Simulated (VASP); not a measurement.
# BAs in VASP: notebook

The runs below take BAs through single point, with PBE, r2SCAN.

All numbers are computed with VASP 6.6.1; they aren't measurements. Logs are shortened: lines on timing, memory, paths and dates and some standing lists are left out, and cuts for length are marked.

## 1. The cell of the first run

The cell holds a slab with vacuum, 2 atoms: a = 3.366 Å, b = 3.366 Å, c = 24.600 Å, α = 90.00°, β = 90.00°, γ = 120.00°.

## 2. Single point, PBE, non-collinear spin, zero start, spin-orbit coupling

INCAR reads:

```
PREC = Accurate ; ENCUT = 420
EDIFF = 1E-6 ; ISMEAR = 0
SIGMA = 0.01 ; LREAL = False
LASPH = True ; NELM = 200
ALGO = Normal ; ISIF = 2
LWAVE = False ; LCHARG = True
LNONCOLLINEAR = True ; MAGMOM = 0 0 0 0 0 0
LORBIT = 11 ; LSORBIT = True
GGA_COMPAT = False ; LORBMOM = True
LDIPOL = True ; IDIPOL = 3
DIPOL = 0.5 0.5 0.333 ; GGA = PE
LVHAR = True ; LVACPOTAV = True
NBANDS = 20 ; NELMDL = -8
```

KPOINTS reads:

```
Automatic mesh
0
Gamma
  9 9 1
```

POSCAR reads:

```
BAs
1.0
    3.3657076161      0.0000000000      0.0000000000
   -1.6828538081      2.9147882972      0.0000000000
    0.0000000000      0.0000000000     24.6000000000
B As
1 1
Direct
    0.3333333333      0.6666666667      0.3333308582
    0.6666666667      0.3333333333      0.3333358084
```

Potentials or basis: VASP PAW PBE potentials, release 64 (B, As).

The run is started by

```sh
$ cat potpaw_PBE.64/B/POTCAR potpaw_PBE.64/As/POTCAR > POTCAR
$ mpirun -np 1 vasp_ncl > vasp.out
```

OUTCAR:

```text
PREC = Accurate
   ENCUT = 420
   EDIFF = 1E-6
   ISMEAR = 0
   LREAL = False
   LASPH = True
   NELM = 200
   ISIF = 2
   LNONCOLLINEAR = True
   LORBIT = 11
   LSORBIT = True
   GGA = PE
   NELMDL = -8

 ion  position               nearest neighbor table
   1  0.333  0.667  0.333-   2 1.94   2 1.94   2 1.94
   2  0.667  0.333  0.333-   1 1.94   1 1.94   1 1.94

  LATTYP: Found a hexagonal cell.
 ALAT       =     3.3657076161
 C/A-ratio  =     7.3090127860

  Lattice vectors:

 A1 = (   3.3657076161,   0.0000000000,   0.0000000000)
 A2 = (  -1.6828538081,   2.9147882972,   0.0000000000)
 A3 = (   0.0000000000,   0.0000000000,  24.6000000000)

Analysis of symmetry for initial positions (statically):
=====================================================================
 Subroutine PRICEL returns:
 Original cell was already a primitive cell.

 Routine SETGRP: Setting up the symmetry group for a
 hexagonal supercell.

 Subroutine GETGRP returns: Found 12 space group operations
 (whereof  6 operations were pure point group operations)
 out of a pool of 24 trial point group operations.

The static configuration has the point symmetry C_3v.
 The point group associated with its full space group is D_3h.

Analysis of symmetry for dynamics (positions and initial velocities):
=====================================================================
 Subroutine PRICEL returns:
 Original cell was already a primitive cell.

 Routine SETGRP: Setting up the symmetry group for a
 hexagonal supercell.

 Subroutine GETGRP returns: Found 12 space group operations
 (whereof  6 operations were pure point group operations)
 out of a pool of 24 trial point group operations.

The dynamic configuration has the point symmetry C_3v.
 The point group associated with its full space group is D_3h.

Analysis of structural, dynamic, and magnetic symmetry:
=====================================================================
 Subroutine PRICEL returns:
 Original cell was already a primitive cell.

 Routine SETGRP: Setting up the symmetry group for a
 hexagonal supercell.

 Subroutine GETGRP returns: Found 12 space group operations
 (whereof  6 operations were pure point group operations)
 out of a pool of 24 trial point group operations.

The overall configuration has the point symmetry C_3v.
[... 617 lines left out ...]
      1.68285      0.97160      8.20006         0.000000     -0.000000     -0.000000
 -----------------------------------------------------------------------------------
    total drift:                                0.000000     -0.000000     -0.066719

  FREE ENERGIE OF THE ION-ELECTRON SYSTEM (eV)
  ---------------------------------------------------
  free  energy   TOTEN  =       -10.6470574915 eV

  energy  without entropy=      -10.6470574915  energy(sigma->0) =      -10.64705749

 vacuum level on the upper side and lower side of the slab         1.196         1.209

 orbital moment (x)

 # of ion     p       d       tot
 ----------------------------------------
  1        -0.000   0.000  -0.000
  2         0.000   0.000   0.000
 ----------------------------------------
            0.000   0.000   0.000

 orbital moment (y)

 # of ion     p       d       tot
 ----------------------------------------
  1         0.000   0.000   0.000
  2         0.000   0.000   0.000
 ----------------------------------------
            0.000   0.000   0.000

 orbital moment (z)

 # of ion     p       d       tot
 ----------------------------------------
  1         0.000   0.000   0.000
  2        -0.000   0.000   0.000
 ----------------------------------------
            0.000   0.000   0.000

 Spin-Orbit-Coupling matrix elements

 Ion:    1  E_soc:     -0.0000276
 l=   1
     0.0000000    -0.0000061    -0.0000015
    -0.0000061     0.0000000    -0.0000061
    -0.0000015    -0.0000061     0.0000000
 l=   2
     0.0000000     0.0000000     0.0000000     0.0000000     0.0000000
     0.0000000     0.0000000     0.0000000     0.0000000     0.0000000
     0.0000000     0.0000000     0.0000000     0.0000000     0.0000000
     0.0000000     0.0000000     0.0000000     0.0000000     0.0000000
     0.0000000     0.0000000     0.0000000     0.0000000     0.0000000
 l=   3
     0.0000000     0.0000000     0.0000000     0.0000000     0.0000000     0.0000000     0.0000000
     0.0000000     0.0000000     0.0000000     0.0000000     0.0000000     0.0000000     0.0000000
     0.0000000     0.0000000     0.0000000     0.0000000     0.0000000     0.0000000     0.0000000
     0.0000000     0.0000000     0.0000000     0.0000000     0.0000000     0.0000000     0.0000000
     0.0000000     0.0000000     0.0000000     0.0000000     0.0000000     0.0000000     0.0000000
     0.0000000     0.0000000     0.0000000     0.0000000     0.0000000     0.0000000     0.0000000
     0.0000000     0.0000000     0.0000000     0.0000000     0.0000000     0.0000000     0.0000000

 Ion:    2  E_soc:     -0.0215645
 l=   1
     0.0000000    -0.0036984    -0.0033141
    -0.0036984     0.0000000    -0.0036984
    -0.0033141    -0.0036984     0.0000000
 l=   2
     0.0000000    -0.0000060     0.0000000    -0.0000060    -0.0000379
    -0.0000060     0.0000000    -0.0000041    -0.0000013    -0.0000060
     0.0000000    -0.0000041     0.0000000    -0.0000041     0.0000000
    -0.0000060    -0.0000013    -0.0000041     0.0000000    -0.0000060
    -0.0000379    -0.0000060     0.0000000    -0.0000060     0.0000000
 l=   3
     0.0000000     0.0000000     0.0000000     0.0000000     0.0000000     0.0000000     0.0000000
     0.0000000     0.0000000     0.0000000     0.0000000     0.0000000     0.0000000     0.0000000
     0.0000000     0.0000000     0.0000000     0.0000000     0.0000000     0.0000000     0.0000000
     0.0000000     0.0000000     0.0000000     0.0000000     0.0000000     0.0000000     0.0000000
     0.0000000     0.0000000     0.0000000     0.0000000     0.0000000     0.0000000     0.0000000
     0.0000000     0.0000000     0.0000000     0.0000000     0.0000000     0.0000000     0.0000000
     0.0000000     0.0000000     0.0000000     0.0000000     0.0000000     0.0000000     0.0000000

 total charge

# of ion       s       p       d       tot
------------------------------------------
    1        0.685   1.171   0.000   1.856
    2        1.167   1.723   0.073   2.962
--------------------------------------------------
tot          1.852   2.894   0.073   4.818

 magnetization (x)

# of ion       s       p       d       tot
------------------------------------------
    1       -0.000   0.000   0.000   0.000
    2        0.000   0.000   0.000   0.000
--------------------------------------------------
tot         -0.000   0.000   0.000   0.000

 magnetization (y)

# of ion       s       p       d       tot
------------------------------------------
    1        0.000   0.000   0.000   0.000
    2        0.000   0.000   0.000   0.000
--------------------------------------------------
tot          0.000   0.000   0.000   0.000

 magnetization (z)

# of ion       s       p       d       tot
------------------------------------------
    1        0.000  -0.000   0.000   0.000
    2       -0.000   0.000   0.000   0.000
--------------------------------------------------
tot          0.000  -0.000   0.000   0.000
```

OSZICAR:

```text
N       E                     dE             d eps       ncg     rms          rms(c)
[... 19 lines left out ...]
DAV:  20    -0.106470004469E+02   -0.11168E-03   -0.78588E-06   864   0.116E-02    0.946E-03
DAV:  21    -0.106470197005E+02   -0.19254E-04   -0.76221E-07   956   0.475E-03    0.357E-03
DAV:  22    -0.106470427974E+02   -0.23097E-04   -0.14083E-06   900   0.555E-03    0.312E-03
DAV:  23    -0.106470519593E+02   -0.91619E-05   -0.23149E-07   772   0.236E-03    0.115E-03
DAV:  24    -0.106470557872E+02   -0.38279E-05   -0.93687E-08   756   0.142E-03    0.134E-04
DAV:  25    -0.106470568484E+02   -0.10612E-05   -0.15062E-08   760   0.584E-04    0.685E-05
DAV:  26    -0.106470574915E+02   -0.64307E-06   -0.56802E-09   712   0.357E-04
   1 F= -.10647057E+02 E0= -.10647057E+02  d E =-.514097E-35  mag=     0.0000    -0.0000    -0.0000
```

It took 5.8 min on 1 thread of Intel Xeon (Emerald Rapids), shared host; peak memory 0.72 GiB.

Results:

* Free energy: -10.6471 eV
* Net moment: 0.00 μB per cell
* Valence electrons inside the program's atomic spheres: B 1.86; As 2.96

Moments on the atoms (μB; x, y, z):
```
B   0.00 0.00 0.00
As  0.00 0.00 0.00
```

## 3. Single point, r2SCAN

POSCAR is that of step 2.

INCAR.step1 reads:

```
PREC     = Accurate       # precision mode
ENCUT    = 460            # plane-wave cutoff, eV
ISMEAR   = 0              # smearing method
SIGMA    = 0.01           # smearing width, eV
LREAL    = False          # projectors in reciprocal space
LASPH    = True           # aspherical terms in the spheres
NELM     = 120            # most SCF steps
LDIPOL   = True         
IDIPOL   = 3            
DIPOL    = 0.5 0.5 0.333
NBANDS   = 11             # bands
GGA      = PE             # functional
ALGO     = Normal         # electronic algorithm
EDIFF    = 1E-5           # SCF threshold, eV
LWAVE    = True           # write WAVECAR
LCHARG   = False          # write CHGCAR
GGA_COMPAT= False        
NELMDL   = -8
```

INCAR.step2 reads:

```
PREC     = Accurate       # precision mode
ENCUT    = 460            # plane-wave cutoff, eV
EDIFF    = 1E-6           # SCF threshold, eV
ISMEAR   = 0              # smearing method
SIGMA    = 0.01           # smearing width, eV
LREAL    = False          # projectors in reciprocal space
LASPH    = True           # aspherical terms in the spheres
NELM     = 120            # most SCF steps
ALGO     = Normal         # electronic algorithm
ISIF     = 2              # what is computed and relaxed
LWAVE    = False          # write WAVECAR
LCHARG   = False          # write CHGCAR
LDIPOL   = True         
IDIPOL   = 3            
DIPOL    = 0.5 0.5 0.333
METAGGA  = R2SCAN         # meta-GGA
LMIXTAU  = True         
NBANDS   = 11             # bands
ISTART   = 1            
GGA_COMPAT= False
```

KPOINTS is that of step 2.

Potentials or basis: VASP PAW PBE potentials, release 64 (B, As).

The run is started by

```sh
$ cat potpaw_PBE.64/B/POTCAR potpaw_PBE.64/As/POTCAR > POTCAR
$ cp INCAR.step1 INCAR
$ mpirun -np 1 vasp_std > vasp.out
$ cp INCAR.step2 INCAR
$ mpirun -np 1 vasp_std > vasp.out
```

It took 6.8 min on 1 thread of Intel Xeon 8481C, shared host; peak memory 0.35 GiB.

It converged, with:

```yaml
Free_energy: -21.4135 eV
Band_gap_on_the_k_mesh: 0.98 eV
```

Levels at points of the mesh, in eV from the valence-band top:
| k point | band 1 | band 2 | band 3 | band 4 | band 5 | band 6 | band 7 | band 8 |
| --- | --- | --- | --- | --- | --- | --- | --- | --- |
| (0.00, 0.00, 0.00) | -14.55 | -4.16 | -1.56 | -1.56 | 4.07 | 4.51 | 5.11 | 5.18 |

[end of part 1 of 2]
